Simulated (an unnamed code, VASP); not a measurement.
# Cd in VASP and in the unnamed code

```
Cd
1.0
     0.00000    2.25133    2.25133
     2.25133    0.00000    2.25133
     2.25133    2.25133    0.00000
Cd
1
Direct
  0.00000 0.00000 0.00000
```

Alike in both runs: functional PBE; k mesh 16 × 16 × 16; occupations fermi-dirac, width 0.05 eV; non-collinear spin, spin-orbit coupling.

The unnamed code relaxed the structure, and its values are those at the end. VASP's run is a single point on that final structure, the one shown.

|  | VASP | unnamed code |
| --- | --- | --- |
| version | VASP 6.6.1 | unnamed code |
| potentials or method | VASP PAW PBE potentials, release 64 (Cd) | PAW with the unnamed code's default frozen-core files, fully relativistic files with spin-orbit coupling |
| plane-wave cutoff (eV) | 520 | 420 |
| valence electrons in the cell | 12 | 20 |

```csv
,VASP,unnamed code,unnamed code less VASP
pressure (GPa),0.3,0.0,-0.29
```

VASP's potentials hold 12 valence electrons a cell and the unnamed code's 20, so a difference there can come from the potentials and not from the codes.

Time and hardware:

|  | VASP | unnamed code |
| --- | --- | --- |
| wall time | not given | 36 s |
| run on | 1 core | 2 threads |
| processor | Intel Xeon Platinum 8488C (Sapphire Rapids) | Arm Neoverse N1 |
| launch command | `mpirun -np 1 vasp_ncl > vasp.out` | `dft run input.yaml --threads 2 --pin off --max-ram 6144MiB --backend cpu --events-out ev --progress --plain --runs-dir out` |

Each time is that of a single run on a host shared with other jobs, which can slow it. The unnamed code's time covers its whole relaxation, of 4 steps. The unnamed code was a development build. These times show the scale of the cost.
